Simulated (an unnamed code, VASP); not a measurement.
## Cu4Mo: VASP beside the unnamed code

```
CELL_PARAMETERS angstrom
-2.06773 2.06773 3.78824
2.06773 -2.06773 3.78824
2.06773 2.06773 -3.78824
ATOMIC_POSITIONS crystal
Cu 0.74815 0.74815 0.00000
Cu 0.50000 0.00000 0.50000
Cu 0.00000 0.50000 0.50000
Cu 0.25185 0.25185 0.00000
Mo 0.00000 0.00000 0.00000
```

Change from the starting cell: species swapped into the PbF4 type (I4/mmm, No. 139).

Alike in both runs: task single point; functional PBE; k mesh 6 × 6 × 6; occupations gaussian, width 0.1 eV; no spin polarisation.

|  | VASP | unnamed code |
| --- | --- | --- |
| version | VASP 6.6.1 | unnamed code |
| potentials or method | VASP PAW PBE potentials, release 64 (Cu_sv_GW, Mo_sv) | scalar-relativistic, plane waves, PAW |
| plane-wave cutoff (eV) | 820 | 420 |
| valence electrons in the cell | 90 | 90 |

VASP gave:

| Quantity | Value |
| --- | --- |
| gap on the k mesh at the Fermi level (eV) | none |
| rms of the force components (eV/Å) | 4.799 |

Question: What did the unnamed code give for the same quantities?

Answer: gap on the k mesh at the Fermi level (eV): none; rms of the force components (eV/Å): 4.497.

Atom by atom the forces differ by 0.302 eV/Å (rms over components). A gap of «none» marks a metal or a gap that the smearing closes.

How long it took:

|  | VASP | unnamed code |
| --- | --- | --- |
| wall time | not given | 11 s |
| run on | 1 core | 1 thread |
| processor | Intel Xeon Platinum 8259CL (Skylake/Cascade Lake) | Intel Xeon at 2.5 GHz (Skylake/Cascade Lake) |
| launch command | `mpirun -np 1 vasp_std > vasp.out` | `dft run input.yaml --threads 1 --pin off --max-ram 2560MiB --backend cpu --events-out ev --progress --plain --runs-dir out` |

Each run was timed once on a shared host, so it is rough. A run may also have computed things that aren't shown. The unnamed code was a development build.
